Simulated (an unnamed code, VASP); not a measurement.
## La3LuO2: VASP beside the unnamed code

```xyz
6
Lattice="6.2232 0.0000 0.0000 -3.1116 5.3895 0.0000 0.0000 0.0000 8.4709" Properties=species:S:1:pos:R:3 pbc="T T T"
La    0.0000    3.5930    4.2354
La    3.1116    1.7965    4.2354
La    6.2232    0.0000    4.2354
Lu    0.0000    0.0000    0.0000
O     0.0000    0.0000    2.0387
O     0.0000    0.0000    6.4322
```

Alike in both runs: task relaxation of cell and atoms; functional PBE; k mesh 3 × 3 × 2; occupations gaussian, width 0.1 eV; no spin polarisation.

```csv
,VASP,unnamed code
version,VASP 6.6.1,unnamed code
potentials or method,"VASP PAW PBE potentials, release 64 (La, Lu, O)","scalar-relativistic, plane waves, PAW"
plane-wave cutoff (eV),600,420
valence electrons in the cell,70,70
```

```tsv
	VASP	unnamed code	unnamed code less VASP
gap on the k mesh at the Fermi level, each at its own relaxed structure (eV)	none	none	-
relaxed volume (Å³/atom)	48.22	48.12	-0.110
relaxed length of the cell vector where the two differ most in proportion (Å)	8.500	8.490	-0.0100
```

A gap of «none» marks a metal or a gap that the smearing closes.

The k mesh is coarse, so the values compare programs but aren't converged. Spin-orbit coupling is off throughout.

Cost of the runs:

|  | VASP | unnamed code |
| --- | --- | --- |
| wall time | not given | 59 s |
| run on | 1 core | 1 thread |
| processor | Intel Xeon 6975P-C (Granite Rapids) | AMD EPYC (Zen 3) |
| launch command | `mpirun -np 1 vasp_std > vasp.out` | `dft run input.yaml --threads 1 --pin off --max-ram 2560MiB --backend cpu --events-out ev --progress --plain --runs-dir out` |

Each run was timed once on a host shared with other jobs, which can slow it. The unnamed code's time covers its whole relaxation, of 3 steps. The unnamed code was a development build. These times show the scale of the cost.
